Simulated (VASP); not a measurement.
Crystal: NaCl.

```
Na Cl
1.0
     4.72106    0.00000    0.00000
    -2.36053    4.08855    0.00000
     0.00000    0.00000    5.56977
Na Cl
2 2
Direct
  0.33333 0.66667 0.25000
  0.66667 0.33333 0.75000
  0.66667 0.33333 0.25000
  0.33333 0.66667 0.75000
```

Base run:

```yaml
Program: VASP 6.6.1
Functional: r2SCAN
Potentials_or_basis: VASP PAW PBE potentials, release 64 (Na_pv, Cl)
Cutoff: 520 eV
k_mesh: 6 × 6 × 6
Occupations: gaussian, width 0.01 eV
Spin: no spin polarisation
```

Its results: band gap on the k mesh 5.47 eV; pressure -0.2 GPa.

Task: The run is repeated on the same cell with these changes: functional from r2SCAN to PBE; occupations from gaussian, width 0.01 eV to fermi-dirac, width 0.02 eV. What comes out?

Result: Band gap on the k mesh 4.84 eV; pressure 0.8 GPa.

Caveats: the PAW data sets were made with another functional, which shifts forces and pressure a little (at least some runs).

A k mesh can miss the band edges.

Wall times with 4 atoms in the input: PBE single point, 31 s; r2SCAN single point, 4.1 min. They ran on one MPI rank of virtual AMD Turin. Launch command: `mpirun -np 1 vasp_std > vasp.out`. This isn't a like-for-like benchmark. The hosts were shared, so the times are rough.
